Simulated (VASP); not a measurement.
# YZr2 (R3m) in VASP: a series of runs

The runs below take YZr2 through single point, relaxation of cell and atoms, with PBE+D3(BJ).

Everything below comes from runs of VASP 6.6.1. Logs are shortened: lines on timing, memory, paths and dates and some standing lists are left out, and cuts for length are marked.

**1. The cell of the first run**

It takes space group R3m (No. 160, trigonal). Conventional cell: a = 6.268 Å, b = 6.268 Å, c = 13.279 Å, α = 90.00°, β = 90.00°, γ = 120.00°. Within 4.3 Å of Y (site symmetry 3m) lie 7 Zr at 3.24 to 3.81 Å. Within 4.9 Å of Zr (site symmetry 3m) lie 4 Zr at 3.62 to 4.43 Å and 6 Y at 3.81 to 4.86 Å. Within 4.5 Å of Zr (site symmetry 3m) lie 4 Y at 3.24 to 3.81 Å and 4 Zr at 3.62 to 4.43 Å.

**2. Single point, PBE+D3(BJ)**

INCAR reads:

```
  ALGO = Normal
  EDIFF = 1E-7
  ENCUT = 520
  GGA = PE
  ISIF = 2
  ISMEAR = 0
  IVDW = 12
  LASPH = T
  LCHARG = F
  LREAL = F
  LWAVE = F
  NBANDS = 24
  NELM = 100
  PREC = Accurate
  SIGMA = 0.1
```

KPOINTS reads:

```
k-points
0
Gamma
  3 3 3
```

POSCAR reads:

```
YZr2
1.0
    3.1340725200      1.8094576100      4.4263996900
   -3.1340725200      1.8094576100      4.4263996900
    0.0000000000     -3.6189152200      4.4263996900
Y Zr
1 2
Direct
    0.0893427100      0.0893427100      0.0893427100
    0.6666666700      0.6666666700      0.6666666700
    0.3333333300      0.3333333300      0.3333333300
```

Potentials or basis: VASP PAW PBE potentials, release 64 (Y_sv, Zr_sv).

On the command line:

```bash
> cat potpaw_PBE.64/Y_sv/POTCAR potpaw_PBE.64/Zr_sv/POTCAR > POTCAR
> mpirun -np 1 vasp_std > vasp.out
```

OUTCAR:

```text
EDIFF = 1E-7
   ENCUT = 520
   GGA = PE
   ISIF = 2
   ISMEAR = 0
   IVDW = 12
   LASPH = T
   LREAL = F
   NELM = 100
   PREC = Accurate
 IVDW          = 12

 ion  position               nearest neighbor table
   1  0.089  0.089  0.089-   3 3.24   2 3.81   2 3.81   2 3.81   3 3.81   3 3.81   3 3.81
   2  0.667  0.667  0.667-   3 3.62   3 3.62   3 3.62   1 3.81   1 3.81   1 3.81
   3  0.333  0.333  0.333-   1 3.24   2 3.62   2 3.62   2 3.62   1 3.81   1 3.81   1 3.81

  LATTYP: Found a trigonal (rhomboedric) cell.
 ALAT       =     5.7174786067
 COS(alpha) =     0.3990491108

  Lattice vectors:

 A1 = (   3.1340725200,   1.8094576100,   4.4263996900)
 A2 = (  -3.1340725200,   1.8094576100,   4.4263996900)
 A3 = (   0.0000000000,  -3.6189152200,   4.4263996900)

Analysis of symmetry for initial positions (statically):
=====================================================================
 Subroutine PRICEL returns:
 Original cell was already a primitive cell.

 Routine SETGRP: Setting up the symmetry group for a
 trigonal (rhombohedral) supercell.

 Subroutine GETGRP returns: Found  6 space group operations
 (whereof  6 operations were pure point group operations)
 out of a pool of 12 trial point group operations.

The static configuration has the point symmetry C_3v.

Analysis of symmetry for dynamics (positions and initial velocities):
=====================================================================
 Subroutine PRICEL returns:
 Original cell was already a primitive cell.

 Routine SETGRP: Setting up the symmetry group for a
 trigonal (rhombohedral) supercell.

 Subroutine GETGRP returns: Found  6 space group operations
 (whereof  6 operations were pure point group operations)
 out of a pool of 12 trial point group operations.

The dynamic configuration has the point symmetry C_3v.

 Subroutine INISYM returns: Found  6 space group operations
 (whereof  6 operations are pure point group operations),
 and found     1 'primitive' translations

----------------------------------------------------------------------------------------

                                     Primitive cell

  volume of cell :     150.6119

  direct lattice vectors                    reciprocal lattice vectors
     3.134072520  1.809457610  4.426399690     0.159536832  0.092108633  0.075305747
    -3.134072520  1.809457610  4.426399690    -0.159536832  0.092108633  0.075305747
     0.000000000 -3.618915220  4.426399690     0.000000000 -0.184217266  0.075305747

  length of vectors
     5.717478607  5.717478607  5.717478604     0.199014965  0.199014965  0.199014965

  position of ions in fractional coordinates (direct lattice)
     0.089342710  0.089342710  0.089342710
     0.666666670  0.666666670  0.666666670
     0.333333330  0.333333330  0.333333330

  ion indices of the primitive-cell ions
   primitive index   ion index
                 1           1
                 2           2
                 3           3

----------------------------------------------------------------------------------------

 KPOINTS: k-points

Automatic generation of k-mesh.
 Grid dimensions read from file:
 generate k-points for:    3    3    3

 Generating k-lattice:

  Cartesian coordinates                     Fractional coordinates (reciprocal lattice)
     0.053178944  0.030702878  0.025101916     0.333333333  0.000000000  0.000000000
    -0.053178944  0.030702878  0.025101916     0.000000000  0.333333333  0.000000000
     0.000000000 -0.061405755  0.025101916     0.000000000  0.000000000  0.333333333

  Length of vectors
     0.066338322  0.066338322  0.066338322

  Shift w.r.t. Gamma in fractional coordinates (k-lattice)
     0.000000000  0.000000000  0.000000000

 Subroutine IBZKPT returns following result:
 ===========================================

 Found      6 irreducible k-points:

 Following reciprocal coordinates:
            Coordinates               Weight
  0.000000  0.000000  0.000000      1.000000
  0.333333 -0.000000 -0.000000      6.000000
  0.333333  0.333333 -0.000000      6.000000
 -0.333333  0.333333  0.000000      6.000000
  0.333333  0.333333  0.333333      2.000000
 -0.333333  0.333333  0.333333      6.000000
   k-points           NKPTS =      6   k-points in BZ     NKDIM =      6   number of bands    NBANDS=     24
   number of dos      NEDOS =    301   number of ions     NIONS =      3
   total plane-waves  NPLWV = 110592
   dimension x,y,z NGX =    48 NGY =   48 NGZ =   48
   dimension x,y,z NGXF=    96 NGYF=   96 NGZF=   96
   ions per type =               1   2
   NGX,Y,Z   is equivalent  to a cutoff of  13.96, 13.96, 13.96 a.u.
   NGXF,Y,Z  is equivalent  to a cutoff of  27.91, 27.91, 27.91 a.u.
 SYSTEM =  unknown system
   PREC   = accura    normal or accurate (medium, high low for compatibility)
   ISTART =      0    job   : 0-new  1-cont  2-samecut
   ICHARG =      2    charge: 1-file 2-atom 10-const
   ISPIN  =      1    spin polarized calculation?
   LNONCOLLINEAR =      F non collinear calculations
   LSORBIT =      F    spin-orbit coupling
   LASPH  =      T    aspherical Exc in radial PAW
   ENCUT  =  520.0 eV  38.22 Ry    6.18 a.u.  10.63 10.63 10.63*2*pi/ulx,y,z
   NELM   =    100;   NELMIN=  2; NELMDL= -5     # of ELM steps
   EDIFF  = 0.1E-06   stopping-criterion for ELM
   LREAL  =      F    real-space projection
   EDIFFG = 0.1E-05   stopping-criterion for IOM
   NSW    =      0    number of steps for IOM
   IBRION =     -1    ionic relax: 0-MD 1-quasi-New 2-CG
   NFREE  =      0    steps in history (QN), initial steepest desc. (CG)
   ISIF   =      2    stress and relaxation
   ISYM   =      2    0-nonsym 1-usesym 2-fastsym
   POTIM  = 0.5000    time-step for ionic-motion
   TEBEG  =    0.0;   TEEND  =   0.0 temperature during run
   PSTRESS=    0.0 pullay stress
   NELECT =      35.0000    total number of electrons
   NUPDOWN=      -1.0000    fix difference up-down
   EMIN   =  10.00;   EMAX   =-10.00  energy-range for DOS
   EFERMI =   0.00;   METHOD = LEGACY
   ISMEAR =     0;   SIGMA  =   0.10  broadening in eV -4-tet -1-fermi 0-gaus
   EFERMI_NEDOS =   21; number of points for ismear=-14 and -15
   IALGO  =     38    algorithm
   IMIX   =      4    mixing-type and parameters
     AMIX     =   0.40;   BMIX     =  1.00
     AMIX_MAG =   1.60;   BMIX_MAG =  1.00
  volume/ion in A,a.u.               =      50.20       338.79
  Fermi-wavevector in a.u.,A,eV,Ry     =   1.006494  1.901997 13.783105  1.013030
  Thomas-Fermi vector in A             =   2.139240
   LORBIT       =      0    0 simple, 1 ext, 2 COOP (PROOUT), +10 PAW based schemes
   GGA     = PE    functional components
   LHFCALC =     F    Hartree Fock is set to
   AEXX    =    0.0000 exact exchange contribution
   IVDW    =    12    specifies the selected vdW correction
   LEPSILON=     F    determine dielectric tensor
   LRPA    =     F    only Hartree local field effects (RPA)
 non-spin polarized calculation
 Gauss-broadening in eV      SIGMA  =   0.10
  energy-cutoff  :      520.00
  volume of cell :      150.61
 maximum number of plane-waves:      4103
 NGX is ok and might be reduce to    42
   NGX = 21   NGY = 21   NGZ = 21

 number of electron      35.0000000 magnetization

 Free energy of the ion-electron system (eV)
  ---------------------------------------------------
  ext. energy  EPLUGINS =         0.00000000
  ---------------------------------------------------
  free energy    TOTEN  =       -17.51430471 eV

  energy without entropy =      -17.44169939  energy(sigma->0) =      -17.47800205

 E-fermi :   1.9319     XC(G=0):  -7.8367

 val. band max:        1.9195144442   @ k =  -0.3333   0.3333   0.3333
 cond. band min:       1.9638391344   @ k =   0.3333   0.3333   0.3333
 fundamental gap:      0.0443246902
 Fermi energy:         1.9318924427

 k-point     1 :       0.0000    0.0000    0.0000
  band No.  band energies     occupation
      1     -48.0397      2.00000
      2     -47.6058      2.00000
      3     -41.6306      2.00000
      4     -26.1833      2.00000
      5     -25.8705      2.00000
      6     -25.8705      2.00000
[... 16 lines left out ...]
     23       2.9684      0.00000
     24       3.8685      0.00000

 k-point     2 :       0.3333   -0.0000   -0.0000
  band No.  band energies     occupation
      1     -48.0396      2.00000
      2     -47.6058      2.00000
      3     -41.6307      2.00000
      4     -26.1834      2.00000
      5     -25.8720      2.00000
      6     -25.8668      2.00000
[... 16 lines left out ...]
     23       2.9999      0.00000
     24       3.7875      0.00000

 k-point     3 :       0.3333    0.3333   -0.0000
  band No.  band energies     occupation
      1     -48.0396      2.00000
      2     -47.6058      2.00000
      3     -41.6307      2.00000
      4     -26.1836      2.00000
      5     -25.8723      2.00000
      6     -25.8667      2.00000
[... 16 lines left out ...]
     23       3.1300      0.00000
     24       3.6205      0.00000

 k-point     4 :      -0.3333    0.3333    0.0000
  band No.  band energies     occupation
      1     -48.0396      2.00000
      2     -47.6058      2.00000
      3     -41.6307      2.00000
      4     -26.1835      2.00000
      5     -25.8736      2.00000
      6     -25.8641      2.00000
[... 16 lines left out ...]
     23       3.0554      0.00000
     24       3.6240      0.00000

 k-point     5 :       0.3333    0.3333    0.3333
  band No.  band energies     occupation
      1     -48.0397      2.00000
      2     -47.6057      2.00000
      3     -41.6307      2.00000
      4     -26.1838      2.00000
      5     -25.8706      2.00000
      6     -25.8706      2.00000
[... 16 lines left out ...]
     23       3.3083      0.00000
     24       3.3083      0.00000

 k-point     6 :      -0.3333    0.3333    0.3333
  band No.  band energies     occupation
      1     -48.0396      2.00000
      2     -47.6058      2.00000
      3     -41.6307      2.00000
      4     -26.1837      2.00000
      5     -25.8723      2.00000
      6     -25.8669      2.00000
[... 16 lines left out ...]
     23       2.9548      0.00000
     24       3.5604      0.00000

------------------------ aborting loop because EDIFF is reached ----------------------------------------

 Edisp (eV)   -0.69027

 E8    (eV) :    -0.3570

  FORCE on cell =-STRESS in cart. coord.  units (eV):
  Direction    XX          YY          ZZ          XY          YZ          ZX
  --------------------------------------------------------------------------------------
  -------------------------------------------------------------------------------------
  Total     -11.44929   -11.44929    -6.94759     0.00000     0.00000    -0.00000
  in kB    -121.79507  -121.79507   -73.90699     0.00000     0.00000    -0.00000
  external pressure =     -105.83 kB  Pullay stress =        0.00 kB

 VOLUME and BASIS-vectors are now :
 -----------------------------------------------------------------------------
  energy-cutoff  :      520.00
  volume of cell :      150.61
      direct lattice vectors                 reciprocal lattice vectors
     3.134072520  1.809457610  4.426399690     0.159536832  0.092108633  0.075305747
    -3.134072520  1.809457610  4.426399690    -0.159536832  0.092108633  0.075305747
     0.000000000 -3.618915220  4.426399690     0.000000000 -0.184217266  0.075305747

 POSITION                                       TOTAL-FORCE (eV/Angst)
 -----------------------------------------------------------------------------------
      0.00000      0.00000      1.18640         0.000000     -0.000000     -0.770116
      0.00000      0.00000      8.85280         0.000000      0.000000     -0.249731
      0.00000      0.00000      4.42640         0.000000      0.000000      1.019846
 -----------------------------------------------------------------------------------
    total drift:                               -0.000000      0.000000      0.000041

  FREE ENERGIE OF THE ION-ELECTRON SYSTEM (eV)
  ---------------------------------------------------
  free  energy   TOTEN  =       -18.2045786296 eV

  energy  without entropy=      -18.1319733054  energy(sigma->0) =      -18.16827597
```

It took 22 s on 1 thread of Intel Xeon 6975P-C (Granite Rapids), shared host; peak memory 0.33 GiB.

Results:

* Free energy: -18.2046 eV
* Pressure: -10.6 GPa
* Largest force: 1.020 eV/Å
* Band gap on the k mesh: zero (an odd number of electrons rules out a gap without spin polarisation)
* Dispersion energy per atom: -0.230 eV

Forces on the atoms (eV/Å):
```
Y    0.000  0.000 -0.770
Zr   0.000  0.000 -0.250
Zr   0.000  0.000  1.020
```

Stress tensor (GPa, compression positive):
```
-12.18   0.00   0.00
  0.00 -12.18   0.00
  0.00   0.00  -7.39
```

Caveat: the k points lie up to 0.42 Å⁻¹ apart, too coarse for converged energies and pressures of a metal; forces of over 1 eV/Å act on the atoms, so gaps and moduli don't describe the material at rest.

[end of part 1 of 2]
